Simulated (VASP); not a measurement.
# Co3C2 (P-3m1) in VASP: notebook

The runs below take Co3C2 through single point, relaxation of cell and atoms, with PBE.

All numbers are computed with VASP 6.6.1; they aren't measurements. Logs are shortened: lines on timing, memory, paths and dates and some standing lists are left out, and cuts for length are marked.

## Step 1: The cell of the first run

It takes space group P-3m1 (No. 164, trigonal). The conventional cell has a = 3.136 Å, b = 3.136 Å, c = 5.040 Å, α = 90.00°, β = 90.00°, γ = 120.00°. Co (site symmetry -3m) has 6 C at 2.18 Å and 6 Co at 2.49 Å within 2.9 Å. Co (site symmetry 3m) has 4 C at 1.87 to 2.11 Å and 6 Co at 2.43 to 2.49 Å within 2.5 Å. Within 2.5 Å of C (site symmetry 3m) lie 7 Co at 1.87 to 2.18 Å.

## Step 2: Single point, PBE

INCAR reads:

```
SYSTEM = Co3C2
ALGO = Normal
EDIFF = 1E-6
ENCUT = 520
GGA = PE
ISIF = 2
ISMEAR = 0
LASPH = .TRUE.
LCHARG = .TRUE.
LELF = .TRUE.
LREAL = .FALSE.
LVHAR = .TRUE.
LWAVE = .FALSE.
NBANDS = 26
NELM = 80
PREC = Accurate
SIGMA = 0.1
```

KPOINTS reads:

```
k-points
0
G
  6 6 4
  0 0 0
```

POSCAR reads:

```
Co3C2
1.0
    3.1359469235      0.0000000000      0.0000000000
   -1.5679734617      2.7158097007      0.0000000000
    0.0000000000      0.0000000000      5.0402657076
Co C
3 2
Direct
    0.0000000000      0.0000000000      0.0000000000
    0.3333333333      0.6666666667      0.6613743791
    0.6666666667      0.3333333333      0.3386256209
    0.3333333333      0.6666666667      0.2424351384
    0.6666666667      0.3333333333      0.7575648616
```

Potentials or basis: VASP PAW PBE potentials, release 64 (Co, C).

On the command line:

```bash
> cat potpaw_PBE.64/Co/POTCAR potpaw_PBE.64/C/POTCAR > POTCAR
> mpirun -np 1 vasp_std > vasp.out
```

OUTCAR:

```text
SYSTEM = Co3C2
   EDIFF = 1E-6
   ENCUT = 520
   GGA = PE
   ISIF = 2
   ISMEAR = 0
   LASPH = .TRUE.
   LREAL = .FALSE.
   NELM = 80
   PREC = Accurate

 ion  position               nearest neighbor table
   1  0.000  0.000  0.000-   4 2.18   5 2.18   5 2.18   4 2.18   5 2.18   4 2.18   2 2.49   3 2.49
                             2 2.49   3 2.49   3 2.49   2 2.49
   2  0.333  0.667  0.661-   5 1.87   5 1.87   5 1.87   4 2.11   3 2.43   3 2.43   3 2.43   1 2.49
                             1 2.49   1 2.49
   3  0.667  0.333  0.339-   4 1.87   4 1.87   4 1.87   5 2.11   2 2.43   2 2.43   2 2.43   1 2.49
                             1 2.49   1 2.49
   4  0.333  0.667  0.242-   3 1.87   3 1.87   3 1.87   2 2.11   1 2.18   1 2.18   1 2.18
   5  0.667  0.333  0.758-   2 1.87   2 1.87   2 1.87   3 2.11   1 2.18   1 2.18   1 2.18

  LATTYP: Found a hexagonal cell.
 ALAT       =     3.1359469235
 C/A-ratio  =     1.6072547880

  Lattice vectors:

 A1 = (   3.1359469235,   0.0000000000,   0.0000000000)
 A2 = (  -1.5679734617,   2.7158097007,   0.0000000000)
 A3 = (   0.0000000000,   0.0000000000,   5.0402657076)

Analysis of symmetry for initial positions (statically):
=====================================================================
 Subroutine PRICEL returns:
 Original cell was already a primitive cell.

 Routine SETGRP: Setting up the symmetry group for a
 hexagonal supercell.

 Subroutine GETGRP returns: Found 12 space group operations
 (whereof 12 operations were pure point group operations)
 out of a pool of 24 trial point group operations.

The static configuration has the point symmetry D_3d.

Analysis of symmetry for dynamics (positions and initial velocities):
=====================================================================
 Subroutine PRICEL returns:
 Original cell was already a primitive cell.

 Routine SETGRP: Setting up the symmetry group for a
 hexagonal supercell.

 Subroutine GETGRP returns: Found 12 space group operations
 (whereof 12 operations were pure point group operations)
 out of a pool of 24 trial point group operations.

The dynamic configuration has the point symmetry D_3d.

 Subroutine INISYM returns: Found 12 space group operations
 (whereof 12 operations are pure point group operations),
 and found     1 'primitive' translations

----------------------------------------------------------------------------------------

                                     Primitive cell

  volume of cell :      42.9261

  direct lattice vectors                    reciprocal lattice vectors
     3.135946924  0.000000000  0.000000000     0.318882948  0.184107156  0.000000000
    -1.567973462  2.715809701  0.000000000     0.000000000  0.368214312  0.000000000
     0.000000000  0.000000000  5.040265708     0.000000000  0.000000000  0.198402239

  length of vectors
     3.135946924  3.135946924  5.040265708     0.368214312  0.368214312  0.198402239

  position of ions in fractional coordinates (direct lattice)
     0.000000000  0.000000000  0.000000000
     0.333333333  0.666666667  0.661374379
     0.666666667  0.333333333  0.338625621
     0.333333333  0.666666667  0.242435138
     0.666666667  0.333333333  0.757564862

  ion indices of the primitive-cell ions
   primitive index   ion index
                 1           1
                 2           2
                 3           3
                 4           4
                 5           5

----------------------------------------------------------------------------------------

 KPOINTS: k-points

Automatic generation of k-mesh.
 Grid dimensions read from file:
 generate k-points for:    6    6    4

 Generating k-lattice:

  Cartesian coordinates                     Fractional coordinates (reciprocal lattice)
     0.053147158  0.030684526  0.000000000     0.166666667  0.000000000  0.000000000
     0.000000000  0.061369052  0.000000000     0.000000000  0.166666667  0.000000000
     0.000000000  0.000000000  0.049600560     0.000000000  0.000000000  0.250000000

  Length of vectors
     0.061369052  0.061369052  0.049600560

  Shift w.r.t. Gamma in fractional coordinates (k-lattice)
     0.000000000  0.000000000  0.000000000

 Subroutine IBZKPT returns following result:
 ===========================================

 Found     24 irreducible k-points:

 Following reciprocal coordinates:
            Coordinates               Weight
  0.000000  0.000000  0.000000      1.000000
  0.166667  0.000000  0.000000      6.000000
  0.333333  0.000000  0.000000      6.000000
  0.500000  0.000000  0.000000      3.000000
  0.166667  0.166667  0.000000      6.000000
  0.333333  0.166667  0.000000     12.000000
[... 16 lines left out ...]
  0.333333  0.166667  0.500000     12.000000
  0.333333  0.333333  0.500000      2.000000
   k-points           NKPTS =     24   k-points in BZ     NKDIM =     24   number of bands    NBANDS=     26
   number of dos      NEDOS =    301   number of ions     NIONS =      5
   total plane-waves  NPLWV =  23040
   dimension x,y,z NGX =    24 NGY =   24 NGZ =   40
   dimension x,y,z NGXF=    48 NGYF=   48 NGZF=   80
   ions per type =               3   2
   NGX,Y,Z   is equivalent  to a cutoff of  12.72, 12.72, 13.19 a.u.
   NGXF,Y,Z  is equivalent  to a cutoff of  25.45, 25.45, 26.39 a.u.
 SYSTEM =  Co3C2
   PREC   = accura    normal or accurate (medium, high low for compatibility)
   ISTART =      0    job   : 0-new  1-cont  2-samecut
   ICHARG =      2    charge: 1-file 2-atom 10-const
   ISPIN  =      1    spin polarized calculation?
   LNONCOLLINEAR =      F non collinear calculations
   LSORBIT =      F    spin-orbit coupling
   LASPH  =      T    aspherical Exc in radial PAW
   ENCUT  =  520.0 eV  38.22 Ry    6.18 a.u.   5.83  5.83  9.37*2*pi/ulx,y,z
   NELM   =     80;   NELMIN=  2; NELMDL= -5     # of ELM steps
   EDIFF  = 0.1E-05   stopping-criterion for ELM
   LREAL  =      F    real-space projection
   EDIFFG = 0.1E-04   stopping-criterion for IOM
   NSW    =      0    number of steps for IOM
   IBRION =     -1    ionic relax: 0-MD 1-quasi-New 2-CG
   NFREE  =      0    steps in history (QN), initial steepest desc. (CG)
   ISIF   =      2    stress and relaxation
   ISYM   =      2    0-nonsym 1-usesym 2-fastsym
   POTIM  = 0.5000    time-step for ionic-motion
   TEBEG  =    0.0;   TEEND  =   0.0 temperature during run
   PSTRESS=    0.0 pullay stress
   NELECT =      35.0000    total number of electrons
   NUPDOWN=      -1.0000    fix difference up-down
   EMIN   =  10.00;   EMAX   =-10.00  energy-range for DOS
   EFERMI =   0.00;   METHOD = LEGACY
   ISMEAR =     0;   SIGMA  =   0.10  broadening in eV -4-tet -1-fermi 0-gaus
   EFERMI_NEDOS =   21; number of points for ismear=-14 and -15
   IALGO  =     38    algorithm
   IMIX   =      4    mixing-type and parameters
     AMIX     =   0.40;   BMIX     =  1.00
     AMIX_MAG =   1.60;   BMIX_MAG =  1.00
  volume/ion in A,a.u.               =       8.59        57.94
  Fermi-wavevector in a.u.,A,eV,Ry     =   1.529409  2.890164 31.825284  2.339092
  Thomas-Fermi vector in A             =   2.637034
   LORBIT       =      0    0 simple, 1 ext, 2 COOP (PROOUT), +10 PAW based schemes
   GGA     = PE    functional components
   LHFCALC =     F    Hartree Fock is set to
   AEXX    =    0.0000 exact exchange contribution
   IVDW    =     0    specifies the selected vdW correction
   LEPSILON=     F    determine dielectric tensor
   LRPA    =     F    only Hartree local field effects (RPA)
 non-spin polarized calculation
 Gauss-broadening in eV      SIGMA  =   0.10
  energy-cutoff  :      520.00
  volume of cell :       42.93
 maximum number of plane-waves:      1182
 NGX is ok and might be reduce to    24
   NGX = 11   NGY = 11   NGZ = 19

 number of electron      34.9999993 magnetization

 Free energy of the ion-electron system (eV)
  ---------------------------------------------------
  ext. energy  EPLUGINS =         0.00000000
  ---------------------------------------------------
  free energy    TOTEN  =       -38.19367092 eV

  energy without entropy =      -38.17134404  energy(sigma->0) =      -38.18250748

 E-fermi :  10.7378     XC(G=0): -13.5113

 val. band max:       10.7377247797   @ k =   0.0000   0.3333   0.2500
 cond. band min:      10.7498662333   @ k =   0.0000   0.1667   0.2500
 fundamental gap:      0.0121414536
 Fermi energy:        10.7378010012

 k-point     1 :       0.0000    0.0000    0.0000
  band No.  band energies     occupation
      1      -3.9207      2.00000
      2      -1.2910      2.00000
      3       3.2718      2.00000
      4       5.1875      2.00000
      5       5.1875      2.00000
      6       5.4519      2.00000
[... 18 lines left out ...]
     25      18.2868      0.00000
     26      22.3987      0.00000

 k-point     2 :       0.1667    0.0000    0.0000
  band No.  band energies     occupation
      1      -3.4770      2.00000
      2      -1.1036      2.00000
      3       3.6631      2.00000
      4       4.9846      2.00000
      5       5.0927      2.00000
      6       5.3432      2.00000
[... 18 lines left out ...]
     25      19.4329      0.00000
     26      21.8285      0.00000

 k-point     3 :       0.3333    0.0000    0.0000
  band No.  band energies     occupation
      1      -2.3301      2.00000
      2      -0.7955      2.00000
      3       4.0146      2.00000
      4       4.3964      2.00000
      5       5.2285      2.00000
      6       5.7030      2.00000
[... 18 lines left out ...]
     25      20.0457      0.00000
     26      20.2206      0.00000

 k-point     4 :       0.5000    0.0000    0.0000
  band No.  band energies     occupation
      1      -1.3462      2.00000
      2      -0.8878      2.00000
      3       3.3243      2.00000
      4       4.7202      2.00000
      5       5.5323      2.00000
      6       5.9095      2.00000
[... 18 lines left out ...]
     25      19.7506      0.00000
     26      19.9892      0.00000

 k-point     5 :       0.1667    0.1667    0.0000
  band No.  band energies     occupation
      1      -2.6770      2.00000
      2      -0.8483      2.00000
      3       4.2538      2.00000
      4       4.4946      2.00000
      5       4.9547      2.00000
      6       5.8446      2.00000
[... 18 lines left out ...]
     25      20.7568      0.00000
     26      21.1127      0.00000

 k-point     6 :       0.3333    0.1667    0.0000
  band No.  band energies     occupation
      1      -1.5173      2.00000
      2      -0.7458      2.00000
      3       3.8198      2.00000
      4       4.7680      2.00000
      5       5.3706      2.00000
      6       5.8914      2.00000
[... 427 lines left out ...]
 k-point    21 :       0.5000    0.0000    0.5000
  band No.  band energies     occupation
      1      -1.1412      2.00000
      2      -0.8507      2.00000
      3       2.9376      2.00000
      4       4.0171      2.00000
      5       5.3612      2.00000
      6       6.2434      2.00000
[... 18 lines left out ...]
     25      18.5688      0.00000
     26      21.5126      0.00000

 k-point    22 :       0.1667    0.1667    0.5000
  band No.  band energies     occupation
      1      -1.8756      2.00000
      2      -1.7686      2.00000
      3       3.9146      2.00000
      4       3.9749      2.00000
      5       5.4051      2.00000
      6       5.4593      2.00000
[... 18 lines left out ...]
     25      19.6642      0.00000
     26      20.9470      0.00000

 k-point    23 :       0.3333    0.1667    0.5000
  band No.  band energies     occupation
      1      -1.1141      2.00000
      2      -0.9716      2.00000
      3       3.4390      2.00000
      4       4.0834      2.00000
      5       5.4608      2.00000
      6       5.6497      2.00000
[... 18 lines left out ...]
     25      19.2883      0.00000
     26      21.3978      0.00000

 k-point    24 :       0.3333    0.3333    0.5000
  band No.  band energies     occupation
      1      -0.7831      2.00000
      2      -0.7831      2.00000
      3       4.3022      2.00000
      4       4.3022      2.00000
      5       4.4410      2.00000
      6       5.6620      2.00000
[... 18 lines left out ...]
     25      19.9311      0.00000
     26      20.5606      0.00000

------------------------ aborting loop because EDIFF is reached ----------------------------------------

  FORCE on cell =-STRESS in cart. coord.  units (eV):
  Direction    XX          YY          ZZ          XY          YZ          ZX
  --------------------------------------------------------------------------------------
  -------------------------------------------------------------------------------------
  Total       -0.0277933     -0.0277933     -0.0571417     -0.0000000     -0.0000000     -0.0000000
  in kB       -1.0373588     -1.0373588     -2.1327618     -0.0000000     -0.0000000     -0.0000000
  external PRESSURE =      -1.4024931 kB  Pullay stress =       0.0000000 kB

 VOLUME and BASIS-vectors are now :
 -----------------------------------------------------------------------------
  energy-cutoff  :      520.00
  volume of cell :       42.93
      direct lattice vectors                 reciprocal lattice vectors
     3.135946924  0.000000000  0.000000000     0.318882948  0.184107156  0.000000000
    -1.567973462  2.715809701  0.000000000     0.000000000  0.368214312  0.000000000
     0.000000000  0.000000000  5.040265708     0.000000000  0.000000000  0.198402239

 POSITION                                       TOTAL-FORCE (eV/Angst)
 -----------------------------------------------------------------------------------
      0.00000      0.00000      0.00000         0.000000      0.000000      0.000000
     -0.00000      1.81054      3.33350         0.000000      0.000000     -0.032403
      1.56797      0.90527      1.70676        -0.000000     -0.000000      0.032403
     -0.00000      1.81054      1.22194         0.000000      0.000000     -0.022356
      1.56797      0.90527      3.81833        -0.000000      0.000000      0.022356
 -----------------------------------------------------------------------------------
    total drift:                                0.000000      0.000000     -0.000000

  FREE ENERGIE OF THE ION-ELECTRON SYSTEM (eV)
  ---------------------------------------------------
  free  energy   TOTEN  =       -38.1936709243 eV

  energy  without entropy=      -38.1713440427  energy(sigma->0) =      -38.18250748
```

Run time: 18 s. Hardware: 1 thread of Intel Xeon 6975P-C (Granite Rapids), shared host; peak memory 0.16 GiB.

Results:

```yaml
Free_energy: -38.1937 eV
Pressure: -0.1 GPa
Largest_force: 0.032 eV/Å
Band_gap_on_the_k_mesh: zero (an odd number of electrons rules out a gap without spin polarisation)
```

Forces on the atoms (eV/Å):
```
Co   0.000  0.000  0.000
Co   0.000  0.000 -0.032
Co   0.000  0.000  0.032
C    0.000  0.000 -0.022
C    0.000  0.000  0.022
```

Caveat: the k points lie up to 0.39 Å⁻¹ apart, too coarse for converged energies and pressures of a metal; the run has no spin polarisation. Spin polarisation is off, so any magnetic state and its effect on volume and gap are missing.

(Continued in part 2 of 2.)
